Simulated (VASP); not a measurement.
# SnTeO4 (I422) in VASP: single point with PBE

Aim: the single point of SnTeO4 with PBE.

Program: VASP 6.6.1. These are calculated values, not measurements. Logs are shortened: lines on timing, memory, paths and dates and some standing lists are left out, and cuts for length are marked.

## Step 1: The cell of the first run

Symmetry: I422, No. 97, tetragonal system. Conventional cell: a = 5.082 Å, b = 5.082 Å, c = 5.735 Å, α = 90.00°, β = 90.00°, γ = 90.00°. Within 3.1 Å of Sn (site symmetry 422) lie 8 O at 2.32 Å and 2 Te at 2.87 Å. Within 3.1 Å of Te (site symmetry 422) lie 8 O at 2.32 Å and 2 Sn at 2.87 Å. Within 3.1 Å of O (site symmetry 2) lie 2 Sn at 2.32 Å and 2 Te at 2.32 Å and 7 O at 2.58 to 2.94 Å.

## Step 2: Single point, PBE

INCAR

```
SYSTEM = SnTeO4
ALGO     = Normal         ! electronic algorithm
EDIFF    = 1E-6           ! SCF threshold, eV
ENCUT    = 600            ! plane-wave cutoff, eV
GGA      = PE             ! functional
GGA_COMPAT= .False.      
ISIF     = 2              ! what is computed and relaxed
ISMEAR   = 0              ! smearing method
LASPH    = .True.         ! aspherical terms in the spheres
LCHARG   = .False.        ! write CHGCAR
LREAL    = .False.        ! projectors in reciprocal space
LWAVE    = .False.        ! write WAVECAR
NBANDS   = 31             ! bands
NELM     = 120            ! most SCF steps
PREC     = Accurate       ! precision mode
SIGMA    = 0.1            ! smearing width, eV
```

KPOINTS

```
Automatic mesh
0
Gamma
  10 10 10
  0.5 0.5 0.5
```

POSCAR

```
SnTeO4
1.0
   -2.5408628702      2.5408628702      2.8673680122
    2.5408628702     -2.5408628702      2.8673680122
    2.5408628702      2.5408628702     -2.8673680122
Sn Te O
1 1 4
Direct
    0.0000000000      0.0000000000      0.0000000000
    0.5000000000      0.5000000000      0.0000000000
    0.9536922546      0.4536922546      0.9073845092
    0.5463077454      0.0463077454      0.0926154908
    0.0463077454      0.9536922546      0.5000000000
    0.4536922546      0.5463077454      0.5000000000
```

Potentials or basis: VASP PAW PBE potentials, release 64 (Sn_d, Te, O).

Started as:

```sh
> cat potpaw_PBE.64/Sn_d/POTCAR potpaw_PBE.64/Te/POTCAR potpaw_PBE.64/O/POTCAR > POTCAR
> mpirun -np 1 vasp_std > vasp.out
```

OUTCAR:

```text
SYSTEM = SnTeO4
   EDIFF = 1E-6
   ENCUT = 600
   GGA = PE
   ISIF = 2
   ISMEAR = 0
   LASPH = .True.
   LREAL = .False.
   NELM = 120
   PREC = Accurate

 ion  position               nearest neighbor table
   1  0.000  0.000  0.000-   4 2.32   6 2.32   3 2.32   4 2.32   5 2.32   5 2.32   3 2.32   6 2.32
                             2 2.87   2 2.87   2 3.59   2 3.59   2 3.59   2 3.59
   2  0.500  0.500  0.000-   5 2.32   4 2.32   3 2.32   4 2.32   6 2.32   6 2.32   5 2.32   3 2.32
                             1 2.87   1 2.87   1 3.59   1 3.59   1 3.59   1 3.59
   3  0.954  0.454  0.907-   2 2.32   1 2.32   1 2.32   2 2.32
   4  0.546  0.046  0.093-   1 2.32   2 2.32   2 2.32   1 2.32
   5  0.046  0.954  0.500-   2 2.32   1 2.32   1 2.32   2 2.32
   6  0.454  0.546  0.500-   1 2.32   2 2.32   2 2.32   1 2.32

  LATTYP: Found a body centered tetragonal cell.
 ALAT       =     5.0817257404
 C/A-ratio  =     1.1285016778

  Lattice vectors:

 A1 = (  -2.5408628702,   2.5408628702,   2.8673680122)
 A2 = (   2.5408628702,  -2.5408628702,   2.8673680122)
 A3 = (   2.5408628702,   2.5408628702,  -2.8673680122)

Analysis of symmetry for initial positions (statically):
=====================================================================
 Subroutine PRICEL returns:
 Original cell was already a primitive cell.

 Routine SETGRP: Setting up the symmetry group for a
 body centered tetragonal supercell.

 Subroutine GETGRP returns: Found  8 space group operations
 (whereof  8 operations were pure point group operations)
 out of a pool of 16 trial point group operations.

The static configuration has the point symmetry D_4 .

Analysis of symmetry for dynamics (positions and initial velocities):
=====================================================================
 Subroutine PRICEL returns:
 Original cell was already a primitive cell.

 Routine SETGRP: Setting up the symmetry group for a
 body centered tetragonal supercell.

 Subroutine GETGRP returns: Found  8 space group operations
 (whereof  8 operations were pure point group operations)
 out of a pool of 16 trial point group operations.

The dynamic configuration has the point symmetry D_4 .

 Subroutine INISYM returns: Found  8 space group operations
 (whereof  8 operations are pure point group operations),
 and found     1 'primitive' translations

----------------------------------------------------------------------------------------
[... 104 lines left out ...]
   NSW    =      0    number of steps for IOM
   IBRION =     -1    ionic relax: 0-MD 1-quasi-New 2-CG
   NFREE  =      0    steps in history (QN), initial steepest desc. (CG)
   ISIF   =      2    stress and relaxation
   ISYM   =      2    0-nonsym 1-usesym 2-fastsym
   POTIM  = 0.5000    time-step for ionic-motion
   TEBEG  =    0.0;   TEEND  =   0.0 temperature during run
   PSTRESS=    0.0 pullay stress
   NELECT =      44.0000    total number of electrons
   NUPDOWN=      -1.0000    fix difference up-down
   EMIN   =  10.00;   EMAX   =-10.00  energy-range for DOS
   EFERMI =   0.00;   METHOD = LEGACY
   ISMEAR =     0;   SIGMA  =   0.10  broadening in eV -4-tet -1-fermi 0-gaus
   EFERMI_NEDOS =   21; number of points for ismear=-14 and -15
   IALGO  =     38    algorithm
   IMIX   =      4    mixing-type and parameters
     AMIX     =   0.40;   BMIX     =  1.00
     AMIX_MAG =   1.60;   BMIX_MAG =  1.00
  volume/ion in A,a.u.               =      12.34        83.28
  Fermi-wavevector in a.u.,A,eV,Ry     =   1.376334  2.600894 25.773443  1.894295
  Thomas-Fermi vector in A             =   2.501588
   LORBIT       =      0    0 simple, 1 ext, 2 COOP (PROOUT), +10 PAW based schemes
   GGA     = PE    functional components
   LHFCALC =     F    Hartree Fock is set to
   AEXX    =    0.0000 exact exchange contribution
   IVDW    =     0    specifies the selected vdW correction
   LEPSILON=     F    determine dielectric tensor
   LRPA    =     F    only Hartree local field effects (RPA)
 non-spin polarized calculation
 Gauss-broadening in eV      SIGMA  =   0.10
  energy-cutoff  :      600.00
  volume of cell :       74.05
 maximum number of plane-waves:      2492
 NGX is ok and might be reduce to    40

 number of electron      43.9999999 magnetization

 Free energy of the ion-electron system (eV)
  ---------------------------------------------------
  ext. energy  EPLUGINS =         0.00000000
  ---------------------------------------------------
  free energy    TOTEN  =       -29.74904785 eV

  energy without entropy =      -29.74632179  energy(sigma->0) =      -29.74768482

 E-fermi :   7.2882     XC(G=0): -11.2758

 val. band max:        7.2868851640   @ k =  -0.3500  -0.4500   0.3500
 cond. band min:       7.3084874221   @ k =   0.0500   0.0500   0.0500
 fundamental gap:      0.0216022580
 Fermi energy:         7.2881752412

 k-point     1 :       0.0500    0.0500    0.0500
  band No.  band energies     occupation
      1     -14.5356      2.00000
      2     -14.5200      2.00000
      3     -14.4867      2.00000
      4     -14.4292      2.00000
      5     -14.3048      2.00000
      6     -12.4270      2.00000
[... 805 lines left out ...]
     30      18.8285      0.00000
     31      19.2601      0.00000

 [... further k-points ...]

------------------------ aborting loop because EDIFF is reached ----------------------------------------

  FORCE on cell =-STRESS in cart. coord.  units (eV):
  Direction    XX          YY          ZZ          XY          YZ          ZX
  --------------------------------------------------------------------------------------
  -------------------------------------------------------------------------------------
  Total       -0.2090357     -0.2090357     -0.2340481      0.0000000     -0.0000000      0.0000000
  in kB       -4.5229857     -4.5229857     -5.0641877      0.0000000     -0.0000000      0.0000000
  external PRESSURE =      -4.7033864 kB  Pullay stress =       0.0000000 kB

 VOLUME and BASIS-vectors are now :
 -----------------------------------------------------------------------------
  energy-cutoff  :      600.00
  volume of cell :       74.05
      direct lattice vectors                 reciprocal lattice vectors
    -2.540862870  2.540862870  2.867368012     0.000000000  0.196783544  0.174375943
     2.540862870 -2.540862870  2.867368012     0.196783544  0.000000000  0.174375943
     2.540862870  2.540862870 -2.867368012     0.196783544  0.196783544  0.000000000

 POSITION                                       TOTAL-FORCE (eV/Angst)
 -----------------------------------------------------------------------------------
      0.00000      0.00000      0.00000         0.000000      0.000000      0.000000
      0.00000      0.00000      2.86737         0.000000      0.000000      0.000000
      1.03511      3.57597      1.43368         0.006702      0.006702      0.000000
     -1.03511      1.50575      1.43368        -0.006702     -0.006702     -0.000000
      3.57597     -1.03511      1.43368         0.006702     -0.006702      0.000000
      1.50575      1.03511      1.43368        -0.006702      0.006702     -0.000000
 -----------------------------------------------------------------------------------
    total drift:                               -0.000000      0.000000     -0.000000

  FREE ENERGIE OF THE ION-ELECTRON SYSTEM (eV)
  ---------------------------------------------------
  free  energy   TOTEN  =       -29.7490478462 eV

  energy  without entropy=      -29.7463217861  energy(sigma->0) =      -29.74768482
```

It used 380 s of CPU time on 1 thread of Intel Xeon 8481C (shared host).

What came out:

```yaml
Free_energy: -29.7490 eV
Pressure: -0.5 GPa
Largest_force: 0.009 eV/Å
Band_gap_on_the_k_mesh: zero (bands 22 and 23 overlap by 0.50 eV)
```

Forces in eV/Å, atoms in the order of the input:
```
Sn   0.000  0.000  0.000
Te   0.000  0.000  0.000
O    0.007  0.007  0.000
O   -0.007 -0.007  0.000
O    0.007 -0.007  0.000
O   -0.007  0.007  0.000
```

Caveat: semilocal functionals underestimate gaps, and a narrow one can read as zero; spin-orbit coupling is left out, which moves the levels of the heavy elements.

The gap in the log of VASP goes by the Fermi energy; the results here count the filled bands.